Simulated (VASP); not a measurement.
# Ti6Si16Ge (a cell with a defect) in VASP: single point with PBE

Aim: the single point of Ti6Si16Ge (a cell with a defect) with PBE.

All numbers are computed with VASP 6.6.1; they aren't measurements. Logs are shortened: lines on timing, memory, paths and dates and some standing lists are left out, and cuts for length are marked.

### Step 1. The cell of the first run

The cell holds a defect, 23 atoms: a = 6.013 Å, b = 9.940 Å, c = 9.586 Å, α = 76.01°, β = 53.32°, γ = 50.67°.

### Step 2. Single point, PBE

Contents of INCAR:

```
SYSTEM = Ti6Si16Ge
PREC = Accurate
ENCUT = 410
EDIFF = 1E-6
ISMEAR = -1
SIGMA = 0.5
LREAL = .FALSE.
LASPH = .TRUE.
NELM = 120
ALGO = Normal
ISIF = 2
LWAVE = .FALSE.
LCHARG = .FALSE.
GGA = PE
NBANDS = 92
GGA_COMPAT = .FALSE.
```

Contents of KPOINTS:

```
regular mesh
0
G
  5 3 3
  0 0 0
```

Contents of POSCAR:

```
Ti6Si16Ge
1.0
    0.0000000000      4.1490619400      4.3519393600
    4.7998678200      0.0000000000      8.7038787200
    4.7998678200      8.2981238800      0.0000000000
Ge Si Ti
1 16 6
Direct
    0.3006895164      0.3035649442      0.2846910465
    0.8416344661      0.0954869509      0.4082277534
    0.1176766594      0.4330755788      0.0749798702
    0.0476463783      0.2099584461      0.0557986639
    0.4622285701      0.0276660901      0.1890132101
    0.8758819830      0.0701582298      0.9003184947
    0.2204775430      0.4086303609      0.5819650426
    0.1052268678      0.1926256220      0.5616580657
    0.4374483400      0.0362807619      0.6988232311
    0.7231740570      0.6089383283      0.4371433949
    0.1580769657      0.9187948142      0.0800037319
    0.1055147638      0.6948774611      0.0473669368
    0.4341998838      0.5327911365      0.1994190267
    0.8276392633      0.5854224626      0.9161884714
    0.1399220827      0.9320602736      0.5738186946
    0.1144279598      0.6938411773      0.5334069931
    0.3997848441      0.5408666358      0.7168561238
    0.4976732366      0.2457474790      0.7611196226
    0.7583353070      0.3730049365      0.8671567144
    0.4912643493      0.7581334201      0.2437714615
    0.7655642509      0.8633745995      0.3755609761
    0.5133561891      0.7429211967      0.7439772487
    0.7514014615      0.8756154181      0.8731556553
```

Potentials or basis: VASP PAW PBE potentials, release 64 (Ge_d, Si, Ti_sv).

Started as:

```bash
$ cat potpaw_PBE.64/Ge_d/POTCAR potpaw_PBE.64/Si/POTCAR potpaw_PBE.64/Ti_sv/POTCAR > POTCAR
$ mpirun -np 1 vasp_std > vasp.out
```

OUTCAR:

```text
SYSTEM = Ti6Si16Ge
   PREC = Accurate
   ENCUT = 410
   EDIFF = 1E-6
   ISMEAR = -1
   LREAL = .FALSE.
   LASPH = .TRUE.
   NELM = 120
   ISIF = 2
   GGA = PE

 ion  position               nearest neighbor table
   1  0.301  0.304  0.285-   5 2.47  10 2.48   8 2.48   3 2.55  13 2.67   7 2.93
   2  0.842  0.095  0.408-   7 2.60  15 2.61   5 2.63   9 2.64  21 2.74  20 2.75  11 2.81  18 2.85
                             4 3.03
   3  0.118  0.433  0.075-  12 2.51  14 2.52   1 2.55   4 2.57  18 2.62  20 2.66  19 2.77  10 2.93
                            13 2.97  17 3.06   6 3.09
   4  0.048  0.210  0.056-  11 2.51   3 2.57  13 2.62  18 2.65  19 2.77   5 2.84  23 2.86   9 2.89
                             2 3.03   6 3.14
   5  0.462  0.028  0.189-   1 2.47  20 2.51   6 2.56   2 2.63  23 2.66  12 2.73  21 2.81   4 2.84
                             8 3.04  11 3.06
   6  0.876  0.070  0.900-   9 2.52   5 2.56  23 2.58  19 2.60  11 2.67  22 2.68  18 2.73  15 2.75
                             8 2.97   3 3.09   4 3.14
   7  0.220  0.409  0.582-  16 2.47   2 2.60  18 2.65  19 2.65  14 2.71   8 2.72  22 2.87   1 2.93
                            17 2.97
   8  0.105  0.193  0.562-  15 2.44   1 2.48   9 2.52  19 2.58  18 2.64   7 2.72  21 2.75  17 2.92
                             6 2.97   5 3.04
   9  0.437  0.036  0.699-   6 2.52   8 2.52  18 2.58  22 2.61   2 2.64  21 2.72  23 2.75  19 2.81
                            16 2.83   4 2.89  15 3.06
  10  0.723  0.609  0.437-  17 2.45   1 2.48  15 2.57  20 2.59  21 2.59  22 2.71  16 2.72   3 2.93
[... 13 lines left out ...]
  17  0.400  0.541  0.717-  10 2.45  14 2.51  18 2.58  22 2.60  16 2.71  19 2.74  23 2.74  12 2.78
                             8 2.92   7 2.97   3 3.06
  18  0.498  0.246  0.761-   9 2.58  17 2.58   3 2.62   8 2.64   7 2.65  15 2.65   4 2.65   6 2.73
                            14 2.81   2 2.85
  19  0.758  0.373  0.867-   8 2.58  14 2.58   6 2.60   7 2.65  12 2.70  17 2.74  13 2.75   3 2.77
                             4 2.77   9 2.81
  20  0.491  0.758  0.244-   5 2.51  16 2.59  10 2.59  12 2.63  13 2.63   3 2.66  15 2.74  14 2.74
                            11 2.74   2 2.75
  21  0.766  0.863  0.376-  10 2.59  11 2.61  15 2.66  12 2.72   9 2.72   2 2.74   8 2.75  16 2.76
                            13 2.76   5 2.81
  22  0.513  0.743  0.744-  17 2.60   9 2.61  16 2.63  12 2.64   6 2.68  10 2.71  14 2.73  11 2.79
                             7 2.87  15 2.96
  23  0.751  0.876  0.873-  14 2.58   6 2.58  11 2.62  15 2.62   5 2.66  17 2.74   9 2.75  16 2.83
                             4 2.86  12 2.92

  LATTYP: Found a base centered monoclinic cell.
 ALAT       =    12.0256544396
 B/A-ratio  =     0.7982713696
 C/A-ratio  =     0.5000000000
 COS(beta)  =    -0.0477030719

  Lattice vectors:

 A1 = (   4.7998678200,   4.1490619400,  -4.3519393600)
 A2 = (  -4.7998678200,   4.1490619400,  -4.3519393600)
 A3 = (   0.0000000000,   4.1490619400,   4.3519393600)

Analysis of symmetry for initial positions (statically):
[... 199 lines left out ...]
   NUPDOWN=      -1.0000    fix difference up-down
   EMIN   =  10.00;   EMAX   =-10.00  energy-range for DOS
   EFERMI =   0.00;   METHOD = LEGACY
   ISMEAR =    -1;   SIGMA  =   0.50  broadening in eV -4-tet -1-fermi 0-gaus
   EFERMI_NEDOS =   21; number of points for ismear=-14 and -15
   IALGO  =     38    algorithm
   IMIX   =      4    mixing-type and parameters
     AMIX     =   0.40;   BMIX     =  1.00
     AMIX_MAG =   1.60;   BMIX_MAG =  1.00
  volume/ion in A,a.u.               =      15.07       101.72
  Fermi-wavevector in a.u.,A,eV,Ry     =   1.238220  2.339897 20.860309  1.533189
  Thomas-Fermi vector in A             =   2.372755
   LORBIT       =      0    0 simple, 1 ext, 2 COOP (PROOUT), +10 PAW based schemes
   GGA     = PE    functional components
   LHFCALC =     F    Hartree Fock is set to
   AEXX    =    0.0000 exact exchange contribution
   IVDW    =     0    specifies the selected vdW correction
   LEPSILON=     F    determine dielectric tensor
   LRPA    =     F    only Hartree local field effects (RPA)
 non-spin polarized calculation
  energy-cutoff  :      410.00
  volume of cell :      346.67
 maximum number of plane-waves:      6551
   NGX = 19   NGY = 33   NGZ = 31

 number of electron     150.0000006 magnetization

 Free energy of the ion-electron system (eV)
  ---------------------------------------------------
  ext. energy  EPLUGINS =         0.00000000
  ---------------------------------------------------
  free energy    TOTEN  =      -148.38110983 eV

  energy without entropy =     -138.55911489  energy(sigma->0) =     -143.47011236

 E-fermi :   9.4383     XC(G=0): -11.3235

 val. band max:        9.4348535286   @ k =   0.2000   0.0000   0.3333
 cond. band min:       9.4464758316   @ k =  -0.4000   0.3333   0.0000
 fundamental gap:      0.0116223030
 Fermi energy:         9.4383341809

 k-point     1 :       0.0000    0.0000    0.0000
  band No.  band energies     occupation
      1     -47.0933      2.00000
      2     -47.0344      2.00000
      3     -47.0338      2.00000
      4     -47.0216      2.00000
      5     -46.9483      2.00000
      6     -46.9213      2.00000
[... 2059 lines left out ...]
     86      11.1996      0.05736
     87      11.2982      0.04733
 [bands above 87 left out]

------------------------ aborting loop because EDIFF is reached ----------------------------------------

  FORCE on cell =-STRESS in cart. coord.  units (eV):
  Direction    XX          YY          ZZ          XY          YZ          ZX
  --------------------------------------------------------------------------------------
  -------------------------------------------------------------------------------------
  Total        2.2854134      4.3543516      2.2989456     -0.1402485     -2.5627076      1.3654871
  in kB       10.5621741     20.1238955     10.6247141     -0.6481669    -11.8437059      6.3106802
  external PRESSURE =      13.7702612 kB  Pullay stress =       0.0000000 kB

 VOLUME and BASIS-vectors are now :
 -----------------------------------------------------------------------------
  energy-cutoff  :      410.00
  volume of cell :      346.67
      direct lattice vectors                 reciprocal lattice vectors
     0.000000000  4.149061940  4.351939360    -0.208339070  0.120509167  0.114891307
     4.799867820  0.000000000  8.703878720     0.104169535 -0.060254584  0.057445653
     4.799867820  8.298123880  0.000000000     0.104169535  0.060254584 -0.057445653

 POSITION                                       TOTAL-FORCE (eV/Angst)
 -----------------------------------------------------------------------------------
      2.82355      3.60998      3.95077        -0.028281      0.163903      0.210947
      2.41776      6.87952      4.49385         0.005585      0.001482     -0.004441
      2.43860      1.11044      4.28156         0.019614      0.006450     -0.031886
      1.27560      0.66071      2.03481         0.015221      0.029621     -0.005895
      1.04003      3.48627      2.25239         0.046534     -0.071853     -0.037914
      4.65816     11.10504      4.42243        -0.002747      0.000684     -0.013325
[... 15 lines left out ...]
      7.13692      8.30356      8.70039         0.007491     -0.023643     -0.003849
      8.39387     10.36316     10.89130        -0.004276     -0.000913     -0.004410
 -----------------------------------------------------------------------------------
    total drift:                                0.000288      0.000013      0.000166

  FREE ENERGIE OF THE ION-ELECTRON SYSTEM (eV)
  ---------------------------------------------------
  free  energy   TOTEN  =      -148.3811098274 eV

  energy  without entropy=     -138.5591148936  energy(sigma->0) =     -143.47011236
```

OSZICAR:

```text
N       E                     dE             d eps       ncg     rms          rms(c)
DAV:   1     0.157129455835E+04    0.15713E+04   -0.57160E+04  4920   0.174E+03
DAV:   2     0.117771684131E+03   -0.14535E+04   -0.14045E+04  4232   0.586E+02
DAV:   3    -0.128780349687E+03   -0.24655E+03   -0.23746E+03  5776   0.176E+02
[... 38 lines left out ...]
DAV:  42    -0.148381105218E+03   -0.15174E-05   -0.15161E-05  2392   0.688E-05    0.590E-04
DAV:  43    -0.148381106572E+03   -0.13540E-05   -0.13529E-05  2392   0.606E-05    0.608E-04
DAV:  44    -0.148381107789E+03   -0.12175E-05   -0.12177E-05  2392   0.576E-05    0.622E-04
DAV:  45    -0.148381108874E+03   -0.10845E-05   -0.10829E-05  2392   0.509E-05    0.640E-04
DAV:  46    -0.148381109827E+03   -0.95336E-06   -0.95348E-06  2392   0.471E-05
   1 F= -.14838111E+03 E0= -.14347011E+03  d E =-.982199E+01
```

stdout:

```text
POSCAR found type information on POSCAR GeSiTi
 POSCAR found :  3 types and      23 ions
 scaLAPACK will be used
 -----------------------------------------------------------------------------
|                                                                             |
|                                                                             |
|     You have a (more or less) 'large supercell' and for larger cells it     |
[... 24 lines left out ...]
|                                                                             |
 -----------------------------------------------------------------------------

 POSCAR, INCAR and KPOINTS ok, starting setup
 FFT: planning ... GRIDC
 FFT: planning ... GRID_SOFT
 FFT: planning ... GRID
 WAVECAR not read
 entering main loop
```

Wall time 79 min (1 thread of Intel Xeon 8259CL, shared host); peak memory 0.66 GiB.

What came out:

```yaml
Free_energy: -148.3811 eV
Pressure: 1.4 GPa
Largest_force: 0.269 eV/Å
Band_gap_on_the_k_mesh: zero (bands 75 and 76 overlap by 0.63 eV)
```

Forces in eV/Å, atoms in the order of the input:
```
Ge  -0.028  0.164  0.211
Si   0.006  0.001 -0.004
Si   0.020  0.006 -0.032
Si   0.015  0.030 -0.006
Si   0.047 -0.072 -0.038
Si  -0.003  0.001 -0.013
Si   0.012  0.018 -0.019
Si   0.004 -0.029 -0.034
Si  -0.001 -0.023 -0.004
Si  -0.034 -0.014 -0.025
Si  -0.018 -0.006 -0.009
Si   0.007 -0.031 -0.004
Si  -0.003 -0.022  0.041
Si  -0.013  0.006  0.007
Si   0.000  0.007 -0.014
Si   0.000 -0.002 -0.001
Si  -0.014 -0.008  0.002
Ti  -0.003  0.005 -0.002
Ti   0.016  0.013 -0.020
Ti  -0.010  0.001 -0.009
Ti  -0.004 -0.022 -0.017
Ti   0.007 -0.024 -0.004
Ti  -0.004 -0.001 -0.004
```

Caveat: so wide a smearing shifts energies and pressures.
